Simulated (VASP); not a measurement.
# P (Cmce) in VASP: a series of runs

The runs below take P through single point, relaxation of volume and atoms at fixed shape, with PBE.

Everything below comes from runs of VASP 6.6.1. Logs are shortened: lines on timing, memory, paths and dates and some standing lists are left out, and cuts for length are marked.

### Step 1. The cell of the first run

The structure is orthorhombic, space group Cmce (No. 64). Conventional cell: a = 3.362 Å, b = 10.629 Å, c = 4.440 Å, α = 90.00°, β = 90.00°, γ = 90.00°. Within 3.0 Å of P (site symmetry m) lie 3 P at 2.24 to 2.25 Å.

### Step 2. Single point, PBE

Input file INCAR:

```
SYSTEM = P
  PREC = Accurate
  ENCUT = 520
  EDIFF = 1E-6
  ISMEAR = -1
  SIGMA = 0.05
  LREAL = .False.
  LASPH = .True.
  NELM = 80
  ALGO = Normal
  ISIF = 2
  LWAVE = .False.
  LCHARG = .True.
  GGA = PE
  LELF = .True.
  LVHAR = .True.
  NBANDS = 18
```

Input file KPOINTS:

```
Automatic mesh
0
Gamma
  7 7 5
  0 0 0
```

Input file POSCAR:

```
P
1.0
    1.6812060571     -5.3147281097      0.0000000000
    1.6812060571      5.3147281097      0.0000000000
    0.0000000000      0.0000000000      4.4400589109
P
4
Direct
    0.8997248184      0.1002751816      0.0827534390
    0.6002751816      0.3997248184      0.5827534390
    0.1002751816      0.8997248184      0.9172465610
    0.3997248184      0.6002751816      0.4172465610
```

Potentials or basis: VASP PAW PBE potentials, release 64 (P).

The run is started by

```bash
$ cat potpaw_PBE.64/P/POTCAR > POTCAR
$ mpirun -np 1 vasp_std > vasp.out
```

OUTCAR:

```text
SYSTEM = P
   PREC = Accurate
   ENCUT = 520
   EDIFF = 1E-6
   ISMEAR = -1
   LREAL = .False.
   LASPH = .True.
   NELM = 80
   ISIF = 2
   GGA = PE

 ion  position               nearest neighbor table
   1  0.900  0.100  0.083-   4 2.24   4 2.24   3 2.25
   2  0.600  0.400  0.583-   3 2.24   3 2.24   4 2.25
   3  0.100  0.900  0.917-   2 2.24   2 2.24   1 2.25
   4  0.400  0.600  0.417-   1 2.24   1 2.24   2 2.25

  LATTYP: Found a base centered orthorhombic cell.
 ALAT       =     3.3624121142
 B/A-ratio  =     3.1612591968
 C/A-ratio  =     1.3204981305

  Lattice vectors:

 A1 = (   1.6812060571,  -5.3147281097,   0.0000000000)
 A2 = (   1.6812060571,   5.3147281097,   0.0000000000)
 A3 = (   0.0000000000,   0.0000000000,   4.4400589109)

Analysis of symmetry for initial positions (statically):
=====================================================================
 Subroutine PRICEL returns:
 Original cell was already a primitive cell.

 Routine SETGRP: Setting up the symmetry group for a
 base centered orthorhombic supercell.

 Subroutine GETGRP returns: Found  8 space group operations
 (whereof  4 operations were pure point group operations)
 out of a pool of  8 trial point group operations.

The static configuration has the point symmetry C_2h.
 The point group associated with its full space group is D_2h.

Analysis of symmetry for dynamics (positions and initial velocities):
=====================================================================
 Subroutine PRICEL returns:
 Original cell was already a primitive cell.

 Routine SETGRP: Setting up the symmetry group for a
 base centered orthorhombic supercell.

 Subroutine GETGRP returns: Found  8 space group operations
 (whereof  4 operations were pure point group operations)
 out of a pool of  8 trial point group operations.

The dynamic configuration has the point symmetry C_2h.
 The point group associated with its full space group is D_2h.

 Subroutine INISYM returns: Found  8 space group operations
 (whereof  4 operations are pure point group operations),
 and found     1 'primitive' translations

----------------------------------------------------------------------------------------

                                     Primitive cell

  volume of cell :      79.3452
[... 90 lines left out ...]
   LASPH  =      T    aspherical Exc in radial PAW
   ENCUT  =  520.0 eV  38.22 Ry    6.18 a.u.  10.36 10.36  8.26*2*pi/ulx,y,z
   NELM   =     80;   NELMIN=  2; NELMDL= -5     # of ELM steps
   EDIFF  = 0.1E-05   stopping-criterion for ELM
   LREAL  =      F    real-space projection
   EDIFFG = 0.1E-04   stopping-criterion for IOM
   NSW    =      0    number of steps for IOM
   IBRION =     -1    ionic relax: 0-MD 1-quasi-New 2-CG
   NFREE  =      0    steps in history (QN), initial steepest desc. (CG)
   ISIF   =      2    stress and relaxation
   ISYM   =      2    0-nonsym 1-usesym 2-fastsym
   POTIM  = 0.5000    time-step for ionic-motion
   TEBEG  =    0.0;   TEEND  =   0.0 temperature during run
   PSTRESS=    0.0 pullay stress
   NELECT =      20.0000    total number of electrons
   NUPDOWN=      -1.0000    fix difference up-down
   EMIN   =  10.00;   EMAX   =-10.00  energy-range for DOS
   EFERMI =   0.00;   METHOD = LEGACY
   ISMEAR =    -1;   SIGMA  =   0.05  broadening in eV -4-tet -1-fermi 0-gaus
   EFERMI_NEDOS =   21; number of points for ismear=-14 and -15
   IALGO  =     38    algorithm
   IMIX   =      4    mixing-type and parameters
     AMIX     =   0.40;   BMIX     =  1.00
     AMIX_MAG =   1.60;   BMIX_MAG =  1.00
  volume/ion in A,a.u.               =      19.84       133.86
  Fermi-wavevector in a.u.,A,eV,Ry     =   1.034137  1.954235 14.550595  1.069439
  Thomas-Fermi vector in A             =   2.168417
   LORBIT       =      0    0 simple, 1 ext, 2 COOP (PROOUT), +10 PAW based schemes
   GGA     = PE    functional components
   LHFCALC =     F    Hartree Fock is set to
   AEXX    =    0.0000 exact exchange contribution
   IVDW    =     0    specifies the selected vdW correction
   LEPSILON=     F    determine dielectric tensor
   LRPA    =     F    only Hartree local field effects (RPA)
 non-spin polarized calculation
  energy-cutoff  :      520.00
  volume of cell :       79.35
 maximum number of plane-waves:      2158
 NGX is ok and might be reduce to    42

 number of electron      20.0000000 magnetization

 Free energy of the ion-electron system (eV)
  ---------------------------------------------------
  ext. energy  EPLUGINS =         0.00000000
  ---------------------------------------------------
  free energy    TOTEN  =       -21.47683456 eV

  energy without entropy =      -21.47550231  energy(sigma->0) =      -21.47616843

 E-fermi :   6.2870     XC(G=0):  -9.6456

 val. band max:        6.2372557571   @ k =  -0.4286   0.4286   0.0000
 cond. band min:       6.4028790302   @ k =  -0.4286   0.1429   0.0000
 fundamental gap:      0.1656232731
 Fermi energy:         6.2869911530

 k-point     1 :       0.0000    0.0000    0.0000
  band No.  band energies     occupation
      1      -9.4510      2.00000
      2      -6.5150      2.00000
      3      -3.4238      2.00000
      4      -0.5893      2.00000
      5       1.3579      2.00000
      6       1.3846      2.00000
[... 481 lines left out ...]
      5      -0.2166      2.00000
      6       0.6908      2.00000
[... 10 lines left out ...]
     17      12.0466      0.00000
     18      12.8969      0.00000

 [... further k-points ...]

------------------------ aborting loop because EDIFF is reached ----------------------------------------

  FORCE on cell =-STRESS in cart. coord.  units (eV):
  Direction    XX          YY          ZZ          XY          YZ          ZX
  --------------------------------------------------------------------------------------
  -------------------------------------------------------------------------------------
  Total       -0.8904916      0.4223974      0.0067081      0.0000000     -0.0000000      0.0000000
  in kB      -17.9812424      8.5292552      0.1354539      0.0000000     -0.0000000      0.0000000
  external PRESSURE =      -3.1055111 kB  Pullay stress =       0.0000000 kB

 VOLUME and BASIS-vectors are now :
 -----------------------------------------------------------------------------
  energy-cutoff  :      520.00
  volume of cell :       79.35
      direct lattice vectors                 reciprocal lattice vectors
     1.681206057 -5.314728110  0.000000000     0.297405543 -0.094078190  0.000000000
     1.681206057  5.314728110  0.000000000     0.297405543  0.094078190  0.000000000
     0.000000000  0.000000000  4.440058911     0.000000000  0.000000000  0.225222237

 POSITION                                       TOTAL-FORCE (eV/Angst)
 -----------------------------------------------------------------------------------
      1.68121     -4.24886      0.36743         0.000000     -0.040201      0.031652
      1.68121     -1.06587      2.58746         0.000000      0.040201      0.031652
      1.68121      4.24886      4.07263         0.000000      0.040201     -0.031652
      1.68121      1.06587      1.85260         0.000000     -0.040201     -0.031652
 -----------------------------------------------------------------------------------
    total drift:                               -0.000000      0.000000     -0.000000

  FREE ENERGIE OF THE ION-ELECTRON SYSTEM (eV)
  ---------------------------------------------------
  free  energy   TOTEN  =       -21.4768345584 eV

  energy  without entropy=      -21.4755023064  energy(sigma->0) =      -21.47616843
```

OSZICAR:

```text
N       E                     dE             d eps       ncg     rms          rms(c)
DAV:   1     0.564695987859E+02    0.56470E+02   -0.82533E+03  1728   0.938E+02
DAV:   2    -0.179810592997E+02   -0.74451E+02   -0.71655E+02  2304   0.150E+02
DAV:   3    -0.215764215270E+02   -0.35954E+01   -0.35704E+01  2306   0.330E+01
DAV:   4    -0.216148082469E+02   -0.38387E-01   -0.38357E-01  2270   0.410E+00
DAV:   5    -0.216154791593E+02   -0.67091E-03   -0.67081E-03  2248   0.518E-01    0.990E+00
DAV:   6    -0.215189586910E+02    0.96520E-01   -0.45319E-02  2050   0.110E+00    0.589E+00
DAV:   7    -0.214764153048E+02    0.42543E-01   -0.86517E-02  2086   0.157E+00    0.224E-01
DAV:   8    -0.214767138244E+02   -0.29852E-03   -0.78920E-03  1948   0.500E-01    0.108E-01
DAV:   9    -0.214767938598E+02   -0.80035E-04   -0.31738E-04  2270   0.107E-01    0.686E-02
DAV:  10    -0.214768243807E+02   -0.30521E-04   -0.39369E-05  2112   0.339E-02    0.284E-02
DAV:  11    -0.214768342028E+02   -0.98221E-05   -0.12868E-05  2000   0.240E-02    0.724E-03
DAV:  12    -0.214768345584E+02   -0.35563E-06   -0.31161E-07  1200   0.339E-03
   1 F= -.21476835E+02 E0= -.21476168E+02  d E =-.133225E-02
```

stdout:

```text
POSCAR found type information on POSCAR P
 POSCAR found :  1 types and       4 ions
 scaLAPACK will be used
 LDA part: xc-table for (Slater+PW92), standard interpolation
 POSCAR, INCAR and KPOINTS ok, starting setup
 FFT: planning ... GRIDC
 FFT: planning ... GRID_SOFT
 FFT: planning ... GRID
 WAVECAR not read
 entering main loop
```

Wall time 58 s (1 thread of Intel Xeon 8481C, shared host); peak memory 0.24 GiB.

What came out:

* Free energy: -21.4768 eV
* Pressure: -0.3 GPa
* Largest force: 0.051 eV/Å
* Band gap on the k mesh: 0.17 eV (least direct gap 0.20 eV)

Forces in eV/Å, atoms in the order of the input:
```
P    0.000 -0.040  0.032
P    0.000  0.040  0.032
P    0.000  0.040 -0.032
P    0.000 -0.040 -0.032
```

Stress tensor (GPa, compression positive):
```
-1.80  0.00  0.00
 0.00  0.85  0.00
 0.00  0.00  0.01
```

A k mesh can miss the band edges.

### Step 3. Relaxation of volume and atoms at fixed shape, PBE

This run uses another cell than the first one, of 19.03 Å³/atom.

Input file INCAR:

```
SYSTEM = P
ALGO = Normal ; EDIFF = 1E-7
EDIFFG = -0.03 ; ENCUT = 600
GGA = PE ; IBRION = 2
ISIF = 8 ; ISMEAR = -1
LASPH = .TRUE. ; LCHARG = .FALSE.
LREAL = .FALSE. ; LWAVE = .FALSE.
NELM = 80 ; NSW = 60
PREC = Accurate ; SIGMA = 0.05
```

Input file KPOINTS:

```
k-points
0
G
  7 7 5
  0 0 0
```

Input file POSCAR:

```
P
1.0
    1.6582000000     -5.2420000000      0.0000000000
    1.6582000000      5.2420000000      0.0000000000
    0.0000000000      0.0000000000      4.3793000000
P
4
Direct
    0.8983800000      0.1016200000      0.0806800000
    0.6016200000      0.3983800000      0.5806800000
    0.1016200000      0.8983800000      0.9193200000
    0.3983800000      0.6016200000      0.4193200000
```

Potentials or basis: VASP PAW PBE potentials, release 64 (P).

The run is started by

```bash
$ cat potpaw_PBE.64/P/POTCAR > POTCAR
$ mpirun -np 1 vasp_std > vasp.out
```

OUTCAR:

```text
SYSTEM = P
   EDIFF = 1E-7
   EDIFFG = -0.03
   ENCUT = 600
   GGA = PE
   IBRION = 2
   ISIF = 8
   ISMEAR = -1
   LASPH = .TRUE.
   LREAL = .FALSE.
   NELM = 80
   NSW = 60
   PREC = Accurate

 ion  position               nearest neighbor table
   1  0.898  0.102  0.081-   4 2.22   4 2.22   3 2.24
   2  0.602  0.398  0.581-   3 2.22   3 2.22   4 2.24
   3  0.102  0.898  0.919-   2 2.22   2 2.22   1 2.24
   4  0.398  0.602  0.419-   1 2.22   1 2.22   2 2.24

  LATTYP: Found a base centered orthorhombic cell.
 ALAT       =     3.3164000000
 B/A-ratio  =     3.1612591967
 C/A-ratio  =     1.3204981305

  Lattice vectors:

 A1 = (   1.6582000000,  -5.2420000000,   0.0000000000)
 A2 = (   1.6582000000,   5.2420000000,   0.0000000000)
 A3 = (   0.0000000000,   0.0000000000,   4.3793000000)

Analysis of symmetry for initial positions (statically):
=====================================================================
 Subroutine PRICEL returns:
 Original cell was already a primitive cell.

 Routine SETGRP: Setting up the symmetry group for a
 base centered orthorhombic supercell.

 Subroutine GETGRP returns: Found  8 space group operations
 (whereof  4 operations were pure point group operations)
 out of a pool of  8 trial point group operations.

The static configuration has the point symmetry C_2h.
 The point group associated with its full space group is D_2h.

Analysis of symmetry for dynamics (positions and initial velocities):
=====================================================================
 Subroutine PRICEL returns:
 Original cell was already a primitive cell.

 Routine SETGRP: Setting up the symmetry group for a
 base centered orthorhombic supercell.

 Subroutine GETGRP returns: Found  8 space group operations
 (whereof  4 operations were pure point group operations)
[... 147 lines left out ...]

 number of electron      20.0000000 magnetization

 Free energy of the ion-electron system (eV)
  ---------------------------------------------------
  ext. energy  EPLUGINS =         0.00000000
  ---------------------------------------------------
  free energy    TOTEN  =       -21.46280204 eV

  energy without entropy =      -21.46053500  energy(sigma->0) =      -21.46166852

------------------------ aborting loop because EDIFF is reached ----------------------------------------

  FORCE on cell =-STRESS in cart. coord.  units (eV):
  Direction    XX          YY          ZZ          XY          YZ          ZX
  --------------------------------------------------------------------------------------
  -------------------------------------------------------------------------------------
  Total        0.6938671      1.0455228      0.7767717      0.0000000      0.0000000      0.0000000
  in kB       14.6021996     22.0026735     16.3468982      0.0000000      0.0000000      0.0000000
  external PRESSURE =      17.6505904 kB  Pullay stress =       0.0000000 kB
[... 215 lines left out ...]
--------------------------------------- Ionic step        7  -------------------------------------------

 number of electron      20.0000000 magnetization

 Free energy of the ion-electron system (eV)
  ---------------------------------------------------
  ext. energy  EPLUGINS =         0.00000000
  ---------------------------------------------------
  free energy    TOTEN  =       -21.47731573 eV

  energy without entropy =      -21.47607012  energy(sigma->0) =      -21.47669293

 E-fermi :   6.2987     XC(G=0):  -9.6443

 val. band max:        6.2432730128   @ k =  -0.4286   0.4286   0.0000
 cond. band min:       6.4134538741   @ k =  -0.4286   0.1429   0.0000
 fundamental gap:      0.1701808612
 Fermi energy:         6.2986985342

 k-point     1 :       0.0000    0.0000    0.0000
  band No.  band energies     occupation
      1      -9.4731      2.00000
      2      -6.5168      2.00000
      3      -3.4468      2.00000
      4      -0.5908      2.00000
      5       1.3747      2.00000
      6       1.3818      2.00000
      7       2.0596      2.00000
      8       3.4675      2.00000
      9       3.5613      2.00000
     10       4.8745      2.00000
     11       6.9851      0.00000
     12       7.1585      0.00000
     13       7.9137      0.00000
     14       8.9653      0.00000
[... 377 lines left out ...]
      1      -8.2353      2.00000
      2      -6.1478      2.00000
      3      -4.2056      2.00000
      4      -1.5016      2.00000
      5      -0.2305      2.00000
      6       0.6838      2.00000
      7       2.1082      2.00000
      8       2.8619      2.00000
      9       3.7830      2.00000
     10       4.7435      2.00000
     11       7.2791      0.00000
     12       7.7500      0.00000
     13       8.3253      0.00000
     14       9.4520      0.00000

 [... further k-points ...]

------------------------ aborting loop because EDIFF is reached ----------------------------------------

  FORCE on cell =-STRESS in cart. coord.  units (eV):
  Direction    XX          YY          ZZ          XY          YZ          ZX
  --------------------------------------------------------------------------------------
  -------------------------------------------------------------------------------------
  Total       -0.8171815      0.6597646      0.1314670      0.0000000     -0.0000000      0.0000000
  in kB      -16.5140487     13.3328822      2.6567567      0.0000000     -0.0000000      0.0000000
  external PRESSURE =      -0.1748033 kB  Pullay stress =       0.0000000 kB
[... 19 lines left out ...]
  FREE ENERGIE OF THE ION-ELECTRON SYSTEM (eV)
  ---------------------------------------------------
  free  energy   TOTEN  =       -21.4773157259 eV

  energy  without entropy=      -21.4760701248  energy(sigma->0) =      -21.47669293

 reached required accuracy - stopping structural energy minimisation
```

OSZICAR:

```text
N       E                     dE             d eps       ncg     rms          rms(c)
DAV:   1     0.702416097670E+02    0.70242E+02   -0.91476E+03  1344   0.136E+03
DAV:   2    -0.171012060316E+02   -0.87343E+02   -0.84435E+02  1764   0.185E+02
DAV:   3    -0.215525958259E+02   -0.44514E+01   -0.44199E+01  1824   0.446E+01
[... 65 lines left out ...]
DAV:   4    -0.214773185121E+02    0.47528E-04   -0.14802E-04  1656   0.707E-02    0.138E-02
DAV:   5    -0.214773166138E+02    0.18983E-05   -0.28514E-05  1536   0.342E-02    0.985E-03
DAV:   6    -0.214773160316E+02    0.58223E-06   -0.38646E-06  1614   0.134E-02    0.576E-03
DAV:   7    -0.214773158107E+02    0.22091E-06   -0.11533E-06  1682   0.637E-03    0.233E-03
DAV:   8    -0.214773157259E+02    0.84782E-07   -0.19145E-07  1064   0.298E-03
   7 F= -.21477316E+02 E0= -.21476693E+02  d E =-.532693E-03
```

CONTCAR:

```text
P
   1.00000000000000
     1.6807607132583848   -5.3133202622726179    0.0000000000000000
     1.6807607132583848    5.3133202622726179    0.0000000000000000
     0.0000000000000000    0.0000000000000000    4.4388827593610216
  P
     4
Direct
     0.9000592502499996    0.0999407497500004    0.0830073449426349
     0.5999407497500004    0.4000592502499997    0.5830073449426351
     0.0999407497500004    0.9000592502499996    0.9169926550573649
     0.4000592502499997    0.5999407497500004    0.4169926550573652

  0.00000000E+00  0.00000000E+00  0.00000000E+00
  0.00000000E+00  0.00000000E+00  0.00000000E+00
  0.00000000E+00  0.00000000E+00  0.00000000E+00
  0.00000000E+00  0.00000000E+00  0.00000000E+00
```

It took 3.6 min on 1 thread of Intel Xeon 8481C, shared host; peak memory 0.29 GiB.

What came out:

```yaml
Free_energy: -21.4773 eV
Relaxed_volume: 19.82 Å³/atom
Relaxed_cell: a = 5.573 Å, b = 5.573 Å, c = 4.439 Å, α = 90.00°, β = 90.00°, γ = 144.89°
Space_group_after_relaxing_to_0.1_Å: Cmce (No. 64)
Energy_gained_by_relaxing: 3.6 meV/atom
Ionic_steps: 7
Pressure_after_relaxing: 0.0 GPa
Largest_force_after_relaxing: 0.023 eV/Å
Band_gap_on_the_k_mesh: 0.17 eV (least direct gap 0.23 eV)
```

Forces on the atoms (eV/Å):
```
P    0.000  0.015  0.017
P    0.000 -0.015  0.017
P    0.000 -0.015 -0.017
P    0.000  0.015 -0.017
```

Stress tensor (GPa, compression positive):
```
-1.65  0.00  0.00
 0.00  1.33  0.00
 0.00  0.00  0.27
```

The path:
| step | energy change (eV) | largest force (eV/Å) | pressure (GPa) | volume (Å³) |
| --- | --- | --- | --- | --- |
| 1 | 0.0000 | 0.0487 | 1.77 | 76.13 |
| 2 | -0.0062 | 0.2278 | -0.73 | 78.47 |
| 3 | -0.0084 | 0.1364 | 0.09 | 77.66 |
| 4 | -0.0113 | 0.0968 | 0.07 | 78.08 |
| 5 | -0.0139 | 0.0698 | 0.04 | 78.89 |
| 6 | -0.0140 | 0.0761 | 0.03 | 79.02 |
| 7 | -0.0145 | 0.0227 | -0.02 | 79.28 |

Final structure:
```cif
data_structure
_symmetry_space_group_name_H-M 'P 1'
_symmetry_Int_Tables_number 1
_cell_length_a 5.5728
_cell_length_b 5.5728
_cell_length_c 4.4389
_cell_angle_alpha 90.000
_cell_angle_beta 90.000
_cell_angle_gamma 144.893
_cell_volume 79.28
loop_
_atom_site_label
_atom_site_type_symbol
_atom_site_fract_x
_atom_site_fract_y
_atom_site_fract_z
_atom_site_occupancy
P1 P 0.90006 0.09994 0.08301 1
P2 P 0.59994 0.40006 0.58301 1
P3 P 0.09994 0.90006 0.91699 1
P4 P 0.40006 0.59994 0.41699 1
```

Levels at points of the mesh, in eV from the valence-band top:
```
           k point  band 6  band 7  band 8  band 9  band 10  band 11  band 12  band 13  band 14
(0.00, 0.00, 0.00)   -4.86   -4.18   -2.78   -2.68    -1.37     0.74     0.92     1.67     2.72
```

A k mesh can miss the band edges. Zero-point motion and thermal expansion aren't in these numbers.
